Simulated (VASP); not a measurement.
Write the native input for VASP 6.6.1 that does the following.

- Task: single point
- Functional: r2SCAN
- Potentials or basis: VASP PAW PBE potentials, release 64 (Bi_d, Cr_pv, F)
- Cutoff: 520 eV
- k mesh: 4 × 4 × 4
- Occupations: fermi-dirac, width 0.1 eV
- Spin: no spin polarisation
- Hubbard terms: Cr d U = 5.5 eV
- Dipole correction: no
- Further INCAR settings: ALGO = Normal; EDIFF = 1e-06; NBANDS = 44

The system is CrBiF6.

```
Bi Cr F
1.0
     2.65783    4.60349    0.00000
    -2.65783    4.60349    0.00000
     0.00000   -3.06899    4.85200
Bi Cr F
1 1 6
Direct
  0.50000 0.50000 0.50000
  0.00000 0.00000 0.00000
  0.22000 0.63000 0.77500
  0.92500 0.22000 0.77500
  0.63000 0.92500 0.77500
  0.78000 0.37000 0.22500
  0.07500 0.78000 0.22500
  0.37000 0.07500 0.22500
```

One way to write it, as run:

POSCAR

```
CrBiF6
1.0
    2.6578253400      4.6034885200      0.0000000000
   -2.6578253400      4.6034885200      0.0000000000
    0.0000000000     -3.0689926800      4.8520002600
Bi Cr F
1 1 6
Direct
    0.5000000000      0.5000000000      0.5000000000
    0.0000000000      0.0000000000      0.0000000000
    0.2200000000      0.6300000000      0.7750000000
    0.9250000000      0.2200000000      0.7750000000
    0.6300000000      0.9250000000      0.7750000000
    0.7800000000      0.3700000000      0.2250000000
    0.0750000000      0.7800000000      0.2250000000
    0.3700000000      0.0750000000      0.2250000000
```

INCAR.step1

```
  ALGO = Normal
  EDIFF = 1E-4
  ENCUT = 520
  GGA = PE
  ISMEAR = -1
  LASPH = True
  LCHARG = False
  LDAU = True
  LDAUJ = 0 0 0
  LDAUL = -1 2 -1
  LDAUTYPE = 2
  LDAUU = 0 5.5 0
  LMAXMIX = 4
  LREAL = False
  LWAVE = True
  NBANDS = 44
  NELM = 150
  PREC = Accurate
  SIGMA = 0.1
```

INCAR.step2

```
  ALGO = Normal
  EDIFF = 1E-6
  ENCUT = 520
  ISIF = 2
  ISMEAR = -1
  ISTART = 1
  LASPH = True
  LCHARG = False
  LDAU = True
  LDAUJ = 0 0 0
  LDAUL = -1 2 -1
  LDAUPRINT = 1
  LDAUTYPE = 2
  LDAUU = 0 5.5 0
  LMAXMIX = 4
  LMIXTAU = True
  LREAL = False
  LWAVE = False
  METAGGA = R2SCAN
  NBANDS = 44
  NELM = 150
  PREC = Accurate
  SIGMA = 0.1
```

KPOINTS

```
k-points
0
Gamma
  4 4 4
```

Potentials or basis: VASP PAW PBE potentials, release 64 (Bi_d, Cr_pv, F).

The run is started by

```console
$ cat potpaw_PBE.64/Bi_d/POTCAR potpaw_PBE.64/Cr_pv/POTCAR potpaw_PBE.64/F/POTCAR > POTCAR
$ cp INCAR.step1 INCAR
$ mpirun -np 1 vasp_std > vasp.out
$ cp INCAR.step2 INCAR
$ mpirun -np 1 vasp_std > vasp.out
```

It gave:

```
Pressure               : 0.6 GPa
Largest force          : 0.761 eV/Å
Band gap on the k mesh : zero (an odd number of electrons rules out a gap without spin polarisation)
```

Caveat: the PAW data sets were made with another functional, which shifts forces and pressure a little; spin-orbit coupling is left out, which moves the levels of the heavy elements; an odd number of electrons without spin polarisation forces a metal; a magnetic or distorted state may lie lower; the run has no spin polarisation; U without spin polarisation on a metal has little footing.

It took 4.5 min on 1 thread of Intel(R) Xeon(R) Platinum 8488C (Sapphire Rapids), with other jobs on the host, peak memory 0.33 GiB.
